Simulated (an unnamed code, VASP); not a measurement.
## Eu: VASP beside the unnamed code

```
CELL_PARAMETERS angstrom
3.92444 0.00000 0.00000
-1.96222 3.39866 0.00000
0.00000 0.00000 6.29190
ATOMIC_POSITIONS crystal
Eu 0.33333 0.66667 0.25000
Eu 0.66667 0.33333 0.75000
```

Alike in both runs: task single point; functional PBE; k mesh 14 × 14 × 8; occupations gaussian, width 0.05 eV; collinear spin.

```csv
,VASP,unnamed code
version,VASP 6.6.1,unnamed code
potentials or method,"VASP PAW PBE potentials, release 64 (Eu)","scalar-relativistic, plane waves, PAW"
plane-wave cutoff (eV),520,420
valence electrons in the cell,34,34
```

VASP gave:

```
gap on the k mesh at the Fermi level (eV)                     : none
pressure (GPa)                                                : -0.2
traceless stress, the component that is largest in VASP (GPa) : 1.41
net moment per atom (μB)                                      : 0.00
size of the moment on the site where the two differ most (μB) : 6.66
```

Question: Which values does the unnamed code return?

Answer: gap on the k mesh at the Fermi level (eV): none; pressure (GPa): 0.1; traceless stress, the component that is largest in VASP (GPa): 1.40; net moment per atom (μB): 0.00; size of the moment on the site where the two differ most (μB): 7.01.

Site moments also hang on the region over which each program counts them. A gap of «none» marks a metal or a gap that the smearing closes.

Spin-orbit coupling is off throughout.

How long it took:

|  | VASP | unnamed code |
| --- | --- | --- |
| wall time | not given | 38 s |
| run on | 1 core | 2 threads |
| processor | Intel Xeon 6975P-C (Granite Rapids) | Intel Xeon 6975P-C (Granite Rapids) |
| launch command | `mpirun -np 1 vasp_std > vasp.out` | `dft run input.yaml --threads 2 --pin off --max-ram 5120MiB --backend cpu --events-out ev --progress --plain --runs-dir out` |

Each run was timed once on a shared host, so it is rough. A time includes anything else that the run computed. The unnamed code was a development build.
